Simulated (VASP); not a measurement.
# Ge in VASP: notebook, part 2 of 2

VASP 6.6.1. Earlier steps stand in the parts before.

### 4 Single point, PBE (atoms moved at random)

INCAR

```
ALGO = Normal
EDIFF = 1E-6
ENCUT = 520
GGA = PE
ISIF = 2
ISMEAR = -1
LASPH = T
LCHARG = T
LELF = T
LREAL = F
LVHAR = T
LWAVE = F
NBANDS = 21
NELM = 60
PREC = Accurate
SIGMA = 0.05
```

KPOINTS

```
k-points
0
Gamma
  8 8 8
```

POSCAR

```
Ge
1.0
    0.0000000000      2.8289100000      2.8289100000
    2.8289100000      0.0000000000      2.8289100000
    2.8289100000      2.8289100000      0.0000000000
Ge
2
Direct
    0.7609660000      0.7332560000      0.7533390000
    0.4934450000      0.4893950000      0.5101500000
```

Potentials or basis: VASP PAW PBE potentials, release 64 (Ge_d).

Launch:

```
$ cat potpaw_PBE.64/Ge_d/POTCAR > POTCAR
$ mpirun -np 1 vasp_std > vasp.out
```

OUTCAR:

```text
EDIFF = 1E-6
   ENCUT = 520
   GGA = PE
   ISIF = 2
   ISMEAR = -1
   LASPH = T
   LREAL = F
   NELM = 60
   PREC = Accurate

 ion  position               nearest neighbor table
   1  0.761  0.733  0.753-   2 2.39   2 2.47   2 2.47   2 2.47
   2  0.493  0.489  0.510-   1 2.39   1 2.47   1 2.47   1 2.47

  LATTYP: Found a face centered cubic cell.
 ALAT       =     5.6578200000

  Lattice vectors:

[... 761 lines left out ...]
     21      14.5561      0.00000

 [... further k-points ...]

------------------------ aborting loop because EDIFF is reached ----------------------------------------

  FORCE on cell =-STRESS in cart. coord.  units (eV):
  Direction    XX          YY          ZZ          XY          YZ          ZX
  --------------------------------------------------------------------------------------
  -------------------------------------------------------------------------------------
  Total        1.0422867      1.0474108      1.0462669     -0.3206637      0.3604245     -0.3040052
  in kB       36.8816529     37.0629733     37.0224956    -11.3467895     12.7537395    -10.7573229
  external PRESSURE =      36.9890406 kB  Pullay stress =       0.0000000 kB

 VOLUME and BASIS-vectors are now :
 -----------------------------------------------------------------------------
  energy-cutoff  :      520.00
  volume of cell :       45.28
      direct lattice vectors                 reciprocal lattice vectors
     0.000000000  2.828910000  2.828910000    -0.176746521  0.176746521  0.176746521
     2.828910000  0.000000000  2.828910000     0.176746521 -0.176746521  0.176746521
     2.828910000  2.828910000  0.000000000     0.176746521  0.176746521 -0.176746521

 POSITION                                       TOTAL-FORCE (eV/Angst)
 -----------------------------------------------------------------------------------
      4.20544      4.28383      4.22702         0.444665     -0.380368     -0.398774
      2.82762      2.83908      2.78037        -0.444665      0.380368      0.398774
 -----------------------------------------------------------------------------------
    total drift:                                0.000068     -0.000087     -0.000099

  FREE ENERGIE OF THE ION-ELECTRON SYSTEM (eV)
  ---------------------------------------------------
  free  energy   TOTEN  =        -8.9795002800 eV

  energy  without entropy=       -8.9786473973  energy(sigma->0) =       -8.97907384
```

stdout:

```text
POSCAR found type information on POSCAR Ge
 POSCAR found :  1 types and       2 ions
 scaLAPACK will be used
 LDA part: xc-table for (Slater+PW92), standard interpolation
 POSCAR, INCAR and KPOINTS ok, starting setup
 FFT: planning ... GRIDC
 FFT: planning ... GRID_SOFT
 FFT: planning ... GRID
 WAVECAR not read
 entering main loop
```

Wall time 2.7 min (1 thread of Intel Xeon Platinum 8488C (Sapphire Rapids), shared host); peak memory 0.31 GiB.

Results:

```yaml
Free_energy: -8.9795 eV
Pressure: 3.7 GPa
Largest_force: 0.708 eV/Å
Band_gap_on_the_k_mesh: zero (band 14 reaches 5.13 eV, above the bottom of band 15 at 5.12 eV)
```

Forces in eV/Å, atoms in the order of the input:
```
Ge   0.445 -0.380 -0.399
Ge  -0.445  0.380  0.399
```

Caveat: the cell differs from its parent crystal (atoms moved at random).

### 5 Single point, PBE

INCAR

```
SYSTEM = Ge
  PREC = Accurate
  ENCUT = 520
  EDIFF = 1E-6
  ISMEAR = -1
  SIGMA = 0.03
  LREAL = .FALSE.
  LASPH = .TRUE.
  NELM = 100
  ALGO = Normal
  ISIF = 2
  LWAVE = .FALSE.
  LCHARG = .FALSE.
  GGA = PE
  NBANDS = 21
```

KPOINTS

```
Automatic mesh
0
G
  5 5 5
  0 0 0
```

POSCAR

```
Ge
1.0
    0.0000000000      2.8289100000      2.8289100000
    2.8289100000      0.0000000000      2.8289100000
    2.8289100000      2.8289100000      0.0000000000
Ge
2
Direct
    0.7500000000      0.7500000000      0.7500000000
    0.5000000000      0.5000000000      0.5000000000
```

Potentials or basis: VASP PAW PBE potentials, release 64 (Ge_d).

Launch:

```
$ cat potpaw_PBE.64/Ge_d/POTCAR > POTCAR
$ mpirun -np 1 vasp_std > vasp.out
```

OUTCAR:

```text
SYSTEM = Ge
   PREC = Accurate
   ENCUT = 520
   EDIFF = 1E-6
   ISMEAR = -1
   LREAL = .FALSE.
   LASPH = .TRUE.
   NELM = 100
   ISIF = 2
   GGA = PE

 ion  position               nearest neighbor table
   1  0.750  0.750  0.750-   2 2.45   2 2.45   2 2.45   2 2.45
   2  0.500  0.500  0.500-   1 2.45   1 2.45   1 2.45   1 2.45

  LATTYP: Found a face centered cubic cell.
 ALAT       =     5.6578200000

  Lattice vectors:

 A1 = (   0.0000000000,   2.8289100000,   2.8289100000)
 A2 = (   2.8289100000,   0.0000000000,   2.8289100000)
 A3 = (   2.8289100000,   2.8289100000,   0.0000000000)

Analysis of symmetry for initial positions (statically):
=====================================================================
 Subroutine PRICEL returns:
 Original cell was already a primitive cell.

 Routine SETGRP: Setting up the symmetry group for a
 face centered cubic supercell.

 Subroutine GETGRP returns: Found 48 space group operations
 (whereof 24 operations were pure point group operations)
 out of a pool of 48 trial point group operations.

The static configuration has the point symmetry T_d .
 The point group associated with its full space group is O_h .

Analysis of symmetry for dynamics (positions and initial velocities):
=====================================================================
 Subroutine PRICEL returns:
 Original cell was already a primitive cell.

 Routine SETGRP: Setting up the symmetry group for a
 face centered cubic supercell.

 Subroutine GETGRP returns: Found 48 space group operations
 (whereof 24 operations were pure point group operations)
 out of a pool of 48 trial point group operations.

The dynamic configuration has the point symmetry T_d .
 The point group associated with its full space group is O_h .

 Subroutine INISYM returns: Found 48 space group operations
 (whereof 24 operations are pure point group operations),
 and found     1 'primitive' translations

----------------------------------------------------------------------------------------

                                     Primitive cell

  volume of cell :      45.2780

  direct lattice vectors                    reciprocal lattice vectors
     0.000000000  2.828910000  2.828910000    -0.176746521  0.176746521  0.176746521
     2.828910000  0.000000000  2.828910000     0.176746521 -0.176746521  0.176746521
     2.828910000  2.828910000  0.000000000     0.176746521  0.176746521 -0.176746521

  length of vectors
     4.000682889  4.000682889  4.000682889     0.306133954  0.306133954  0.306133954

  position of ions in fractional coordinates (direct lattice)
     0.750000000  0.750000000  0.750000000
     0.500000000  0.500000000  0.500000000

  ion indices of the primitive-cell ions
   primitive index   ion index
                 1           1
                 2           2

----------------------------------------------------------------------------------------

 KPOINTS: Automatic mesh

Automatic generation of k-mesh.
 Grid dimensions read from file:
 generate k-points for:    5    5    5

 Generating k-lattice:

  Cartesian coordinates                     Fractional coordinates (reciprocal lattice)
    -0.035349304  0.035349304  0.035349304     0.200000000  0.000000000  0.000000000
     0.035349304 -0.035349304  0.035349304     0.000000000  0.200000000  0.000000000
     0.035349304  0.035349304 -0.035349304     0.000000000  0.000000000  0.200000000

  Length of vectors
     0.061226791  0.061226791  0.061226791

  Shift w.r.t. Gamma in fractional coordinates (k-lattice)
     0.000000000  0.000000000  0.000000000

 Subroutine IBZKPT returns following result:
 ===========================================

 Found     10 irreducible k-points:

 Following reciprocal coordinates:
            Coordinates               Weight
  0.000000  0.000000  0.000000      1.000000
  0.200000  0.000000  0.000000      8.000000
  0.400000  0.000000  0.000000      8.000000
  0.200000  0.200000  0.000000      6.000000
  0.400000  0.200000  0.000000     24.000000
 -0.400000  0.200000  0.000000     24.000000
 -0.200000  0.200000  0.000000     12.000000
  0.400000  0.400000  0.000000      6.000000
 -0.400000  0.400000  0.000000     12.000000
 -0.400000  0.400000  0.200000     24.000000
   k-points           NKPTS =     10   k-points in BZ     NKDIM =     10   number of bands    NBANDS=     21
   number of dos      NEDOS =    301   number of ions     NIONS =      2
   total plane-waves  NPLWV =  27000
   dimension x,y,z NGX =    30 NGY =   30 NGZ =   30
   dimension x,y,z NGXF=    60 NGYF=   60 NGZF=   60
   ions per type =               2
   NGX,Y,Z   is equivalent  to a cutoff of  12.47, 12.47, 12.47 a.u.
   NGXF,Y,Z  is equivalent  to a cutoff of  24.93, 24.93, 24.93 a.u.
 SYSTEM =  Ge
   PREC   = accura    normal or accurate (medium, high low for compatibility)
   ISTART =      0    job   : 0-new  1-cont  2-samecut
   ICHARG =      2    charge: 1-file 2-atom 10-const
   ISPIN  =      1    spin polarized calculation?
   LNONCOLLINEAR =      F non collinear calculations
   LSORBIT =      F    spin-orbit coupling
   LASPH  =      T    aspherical Exc in radial PAW
   ENCUT  =  520.0 eV  38.22 Ry    6.18 a.u.   7.44  7.44  7.44*2*pi/ulx,y,z
   NELM   =    100;   NELMIN=  2; NELMDL= -5     # of ELM steps
   EDIFF  = 0.1E-05   stopping-criterion for ELM
   LREAL  =      F    real-space projection
   EDIFFG = 0.1E-04   stopping-criterion for IOM
   NSW    =      0    number of steps for IOM
   IBRION =     -1    ionic relax: 0-MD 1-quasi-New 2-CG
   NFREE  =      0    steps in history (QN), initial steepest desc. (CG)
   ISIF   =      2    stress and relaxation
   ISYM   =      2    0-nonsym 1-usesym 2-fastsym
   POTIM  = 0.5000    time-step for ionic-motion
   TEBEG  =    0.0;   TEEND  =   0.0 temperature during run
   PSTRESS=    0.0 pullay stress
   NELECT =      28.0000    total number of electrons
   NUPDOWN=      -1.0000    fix difference up-down
   EMIN   =  10.00;   EMAX   =-10.00  energy-range for DOS
   EFERMI =   0.00;   METHOD = LEGACY
   ISMEAR =    -1;   SIGMA  =   0.03  broadening in eV -4-tet -1-fermi 0-gaus
   EFERMI_NEDOS =   21; number of points for ismear=-14 and -15
   IALGO  =     38    algorithm
   IMIX   =      4    mixing-type and parameters
     AMIX     =   0.40;   BMIX     =  1.00
     AMIX_MAG =   1.60;   BMIX_MAG =  1.00
  volume/ion in A,a.u.               =      22.64       152.78
  Fermi-wavevector in a.u.,A,eV,Ry     =   1.394756  2.635708 26.468033  1.945346
  Thomas-Fermi vector in A             =   2.518275
   LORBIT       =      0    0 simple, 1 ext, 2 COOP (PROOUT), +10 PAW based schemes
   GGA     = PE    functional components
   LHFCALC =     F    Hartree Fock is set to
   AEXX    =    0.0000 exact exchange contribution
   IVDW    =     0    specifies the selected vdW correction
   LEPSILON=     F    determine dielectric tensor
   LRPA    =     F    only Hartree local field effects (RPA)
 non-spin polarized calculation
  energy-cutoff  :      520.00
  volume of cell :       45.28
 maximum number of plane-waves:      1243
 NGX is ok and might be reduce to    30
   NGX = 15   NGY = 15   NGZ = 15

 number of electron      28.0000022 magnetization

 Free energy of the ion-electron system (eV)
  ---------------------------------------------------
  ext. energy  EPLUGINS =         0.00000000
  ---------------------------------------------------
  free energy    TOTEN  =        -8.90781281 eV

  energy without entropy =       -8.90676856  energy(sigma->0) =       -8.90729068

 E-fermi :   5.0569     XC(G=0):  -9.9087

 val. band max:        5.0499562277   @ k =   0.0000   0.0000   0.0000
 cond. band min:       5.2787386478   @ k =   0.4000   0.0000   0.0000
 fundamental gap:      0.2287824201
 Fermi energy:         5.0568996060

 k-point     1 :       0.0000    0.0000    0.0000
  band No.  band energies     occupation
      1     -19.7953      2.00000
      2     -19.7953      2.00000
      3     -19.7953      2.00000
      4     -19.7595      2.00000
      5     -19.7595      2.00000
      6     -19.5488      2.00000
[... 13 lines left out ...]
     20      14.4841      0.00000
     21      14.4841      0.00000
[... 193 lines left out ...]
 k-point    10 :      -0.4000    0.4000    0.2000
  band No.  band energies     occupation
      1     -19.8419      2.00000
      2     -19.8368      2.00000
      3     -19.7350      2.00000
      4     -19.6827      2.00000
      5     -19.6713      2.00000
      6     -19.6486      2.00000
[... 13 lines left out ...]
     20      15.4791      0.00000
     21      18.2351      0.00000

------------------------ aborting loop because EDIFF is reached ----------------------------------------

  FORCE on cell =-STRESS in cart. coord.  units (eV):
  Direction    XX          YY          ZZ          XY          YZ          ZX
  --------------------------------------------------------------------------------------
  -------------------------------------------------------------------------------------
  Total        1.0427978      1.0427978      1.0427978      0.0000000      0.0000000      0.0000000
  in kB       36.8997406     36.8997406     36.8997406      0.0000000      0.0000000      0.0000000
  external PRESSURE =      36.8997406 kB  Pullay stress =       0.0000000 kB

 VOLUME and BASIS-vectors are now :
 -----------------------------------------------------------------------------
  energy-cutoff  :      520.00
  volume of cell :       45.28
      direct lattice vectors                 reciprocal lattice vectors
     0.000000000  2.828910000  2.828910000    -0.176746521  0.176746521  0.176746521
     2.828910000  0.000000000  2.828910000     0.176746521 -0.176746521  0.176746521
     2.828910000  2.828910000  0.000000000     0.176746521  0.176746521 -0.176746521

 POSITION                                       TOTAL-FORCE (eV/Angst)
 -----------------------------------------------------------------------------------
      4.24336      4.24336      4.24336         0.000000      0.000000      0.000000
      2.82891      2.82891      2.82891        -0.000000     -0.000000     -0.000000
 -----------------------------------------------------------------------------------
    total drift:                                0.000000     -0.000000     -0.000000

  FREE ENERGIE OF THE ION-ELECTRON SYSTEM (eV)
  ---------------------------------------------------
  free  energy   TOTEN  =        -8.9078128056 eV

  energy  without entropy=       -8.9067685629  energy(sigma->0) =       -8.90729068
```

Run time: 17 s. Hardware: 1 thread of AMD EPYC 7R13, shared host; peak memory 0.13 GiB.

What came out:

* Free energy: -8.9078 eV
* Pressure: 3.7 GPa

Levels at points of the mesh, in eV from the Fermi level:
| k point | band 11 | band 12 | band 13 | band 14 | band 15 | band 16 | band 17 | band 18 |
| --- | --- | --- | --- | --- | --- | --- | --- | --- |
| (0.00, 0.00, 0.00) | -12.82 | -0.04 | -0.04 | -0.04 | -0.01 | 2.50 | 2.50 | 2.50 |

Caveat: the k points lie up to 0.38 Å⁻¹ apart.

### 6 Single point, HSE06

POSCAR is that of step 5.

INCAR.step1

```
SYSTEM = Ge
  PREC = Accurate
  ENCUT = 520
  EDIFF = 1E-5
  ISMEAR = -1
  SIGMA = 0.05
  LREAL = .FALSE.
  LASPH = .TRUE.
  NELM = 80
  ALGO = Normal
  ISIF = 2
  LWAVE = .TRUE.
  LCHARG = .FALSE.
  GGA = PE
  NBANDS = 21
```

INCAR.step2

```
SYSTEM = Ge
  PREC = Accurate
  ENCUT = 520
  EDIFF = 1E-6
  ISMEAR = -1
  SIGMA = 0.05
  LREAL = .FALSE.
  LASPH = .TRUE.
  NELM = 80
  ALGO = Normal
  ISIF = 2
  LWAVE = .FALSE.
  LCHARG = .FALSE.
  GGA = PE
  LHFCALC = .TRUE.
  HFSCREEN = 0.2079
  PRECFOCK = Normal
  ISTART = 1
  NBANDS = 21
```

KPOINTS

```
regular mesh
0
G
  4 4 4
  0 0 0
```

Potentials or basis: VASP PAW PBE potentials, release 64 (Ge_d).

Launch:

```
$ cat potpaw_PBE.64/Ge_d/POTCAR > POTCAR
$ cp INCAR.step1 INCAR
$ mpirun -np 1 vasp_std > vasp.out
$ cp INCAR.step2 INCAR
$ mpirun -np 1 vasp_std > vasp.out
```

Wall time 8 min (1 thread of Intel Xeon 6975P-C (Granite Rapids), shared host); peak memory 0.27 GiB.

The run converged. Its results:

* Free energy: -10.4560 eV
* Pressure: 1.2 GPa
* Band gap on the k mesh: 0.88 eV, indirect (least direct gap 0.97 eV)

Levels at points of the mesh, in eV from the valence-band top:
```tsv
k point	band 11	band 12	band 13	band 14	band 15	band 16	band 17	band 18
(0.00, 0.00, 0.00)	-14.01	0.00	0.00	0.00	0.97	3.25	3.25	3.25
(0.50, 0.00, 0.00)	-11.68	-8.26	-1.52	-1.52	0.88	4.48	4.48	7.96
(0.50, 0.50, 0.00)	-9.67	-9.67	-3.34	-3.34	1.32	1.32	10.83	10.83
```

Caveat: the k points lie up to 0.48 Å⁻¹ apart; the PAW data sets were made with another functional, which shifts forces and pressure a little. A k mesh can miss the band edges.

### 7 Summary

```tsv
level	cell	k mesh	smearing	grid for exact exchange (PRECFOCK)	screening parameter	gap on the mesh (eV)	pressure (GPa)
PBEsol	a = 4.001 Å, angles 60.0°, 2 atoms	6 × 6 × 6	fermi-dirac 0.05 eV	-	-	none	0.6
PBE	a = 4.027 Å, angles 60.0°, 2 atoms	8 × 8 × 8	fermi-dirac 0.05 eV	-	-	none	2.1
PBE	a = 4.001 Å, angles 60.0°, 2 atoms	8 × 8 × 8	fermi-dirac 0.05 eV	-	-	none	3.7
PBE	a = 4.001 Å, angles 60.0°, 2 atoms	5 × 5 × 5	fermi-dirac 0.03 eV	-	-	-	3.7
HSE06	a = 4.001 Å, angles 60.0°, 2 atoms	4 × 4 × 4	fermi-dirac 0.05 eV	Normal	0.2079 1/Å	0.88	1.2
```

Alike in all rows: task single point; potentials or basis VASP PAW PBE potentials, release 64 (Ge_d); no spin polarisation; cutoff (eV) 520.

Caveats: some runs use coarse meshes; the PAW data sets were made with another functional, which shifts forces and pressure a little (some runs).

Total energies depend on the potentials used, so only differences within one code and one set of settings carry meaning.

### 8 Comparison with measurements

Step 2. A measured gap of Ge is 0.744 eV (indirect; 0 K; “Temperature-dependent photoluminescence in Ge: experiment and theory”, 2020, arxiv:2003.00143); the calculated 0.00 eV misses it by -0.74 eV. 3 values of this kind are on record (0.666 to 0.807 eV); this one was drawn at random among those near their median. Spin-orbit coupling on Ge is left out. The value is that of PBEsol on a finite k mesh, which can miss the band edges, without temperature or zero-point motion. Semilocal functionals fall short of measured gaps as a rule.
